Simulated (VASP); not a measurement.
BiIr (rocksalt type): electric field gradients with PBE

Crystal: BiIr (rocksalt type).

```
Ir Bi
1.0
     0.00000    2.81254    2.81254
     2.81254    0.00000    2.81254
     2.81254    2.81254    0.00000
Ir Bi
1 1
Cartesian
  0.0000 0.0000 0.0000
  3.0125 2.8125 2.8125
```

This cell differs from its parent crystal: atom 2 (Bi) moved by [0.2, 0.0, 0.0] A.

| Item | Value |
| --- | --- |
| Program | VASP 6.6.1 |
| Task | electric field gradients |
| Functional | PBE |
| Potentials or basis | VASP PAW PBE potentials, release 64 (Ir, Bi_d) |
| Cutoff | 400 eV |
| k mesh | 12 × 12 × 12 |
| Occupations | fermi-dirac, width 0.08 eV |
| Spin | no spin polarisation |
| Dipole correction | no |
| Further INCAR settings | ALGO = Normal; EDIFF = 1e-08; NBANDS = 19 |

```yaml
Pressure: 2.4 GPa
Largest_force: 0.804 eV/Å
Band_gap_on_the_k_mesh: zero (bands 12 and 13 overlap by 2.93 eV)
Largest_electric_field_gradient_by_atom: Ir -5.9; Bi -102.8 V/Å²
```

Forces on the atoms (eV/Å):
```
Ir   0.804  0.000  0.000
Bi  -0.804  0.000  0.000
```

Stress tensor (GPa, compression positive):
```
6.95 0.00 0.00
0.00 0.06 0.00
0.00 0.00 0.06
```

Levels at points of the mesh, in eV from the Fermi level:
```csv
k point,band 10,band 11,band 12,band 13,band 14,band 15
"(0.00, 0.00, 0.00)",-1.87,-1.62,2.11,2.11,2.21,3.59
"(0.50, 0.00, 0.00)",-1.21,-1.20,-0.87,4.04,5.52,5.61
"(0.50, 0.50, 0.00)",-0.88,-0.78,-0.72,-0.62,-0.06,1.38
"(0.00, 0.50, 0.50)",-0.94,-0.94,-0.82,-0.82,-0.38,1.45
```

Electric field gradients, principal values (V/Å²):
| atom | least | middle | greatest (by size) |
| --- | --- | --- | --- |
| 1 Ir | 2.939 | 2.939 | -5.878 |
| 2 Bi | 51.382 | 51.383 | -102.765 |

Wall time 50 s on 1 thread of Intel Xeon 8481C, on a shared host, peak memory 0.24 GiB.

Caveat: the cell differs from its parent crystal (atom 2 (Bi) moved by [0.2, 0.0, 0.0] A); the stress differs along the axes, from 0 to 7 GPa; without QUAD_EFG the Cq values of the log hold for a quadrupole moment of 1 mb, not for the nuclei; spin-orbit coupling is left out, which moves the levels of the heavy elements.
